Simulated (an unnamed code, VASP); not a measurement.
**One calculation of TePb, two programs**

```
Te Pb
1.0
     4.55593    0.00000    0.00000
     0.00000    4.55593    0.00000
     0.00000    0.00000   24.66460
Te Pb
4 4
Cartesian
  0.0000 0.0000 7.5000
  2.2780 2.2780 10.7215
  0.0000 0.0000 13.9431
  2.2780 2.2780 17.1646
  2.2780 2.2780 7.5000
  0.0000 0.0000 10.7215
  2.2780 2.2780 13.9431
  0.0000 0.0000 17.1646
```

Alike in both runs: task single point; functional PBEsol; k mesh 6 × 6 × 1; occupations gaussian, width 0.05 eV; no spin polarisation.

|  | VASP | unnamed code |
| --- | --- | --- |
| version | VASP 6.6.1 | unnamed code |
| potentials or method | VASP PAW PBE potentials, release 64 (Te, Pb_d) | scalar-relativistic, plane waves, PAW |
| plane-wave cutoff (eV) | 400 | 450 |
| valence electrons in the cell | 80 | 120 |

VASP gave:

```
gap on the k mesh at the Fermi level (eV) : 1.10
rms of the force components (eV/Å)        : 0.194
```

**Question.** Estimate the unnamed code's values.

**Answer.** gap on the k mesh at the Fermi level (eV): 1.10; rms of the force components (eV/Å): 0.195.

VASP's potentials were made for PBE, not for PBEsol. The functional is the same, so the differences come from potentials, cutoffs and numerics. VASP's potentials hold 80 valence electrons a cell and the unnamed code's 120, so a difference there can come from the potentials and not from the codes.

Neither program's run includes spin-orbit coupling.

Cost of the runs:

|  | VASP | unnamed code |
| --- | --- | --- |
| wall time | not given | 52 s |
| run on | 1 core | 1 thread |
| processor | Intel Xeon 8259CL | not recorded |
| launch command | `mpirun -np 1 vasp_std > vasp.out` | `dft run input.yaml --threads 1 --pin off --max-ram 3072MiB --backend cpu --events-out ev --progress --plain --runs-dir out` |

Each time is that of a single run on a shared host, so it is rough. A run may also have computed things that aren't shown. The unnamed code was a development build.
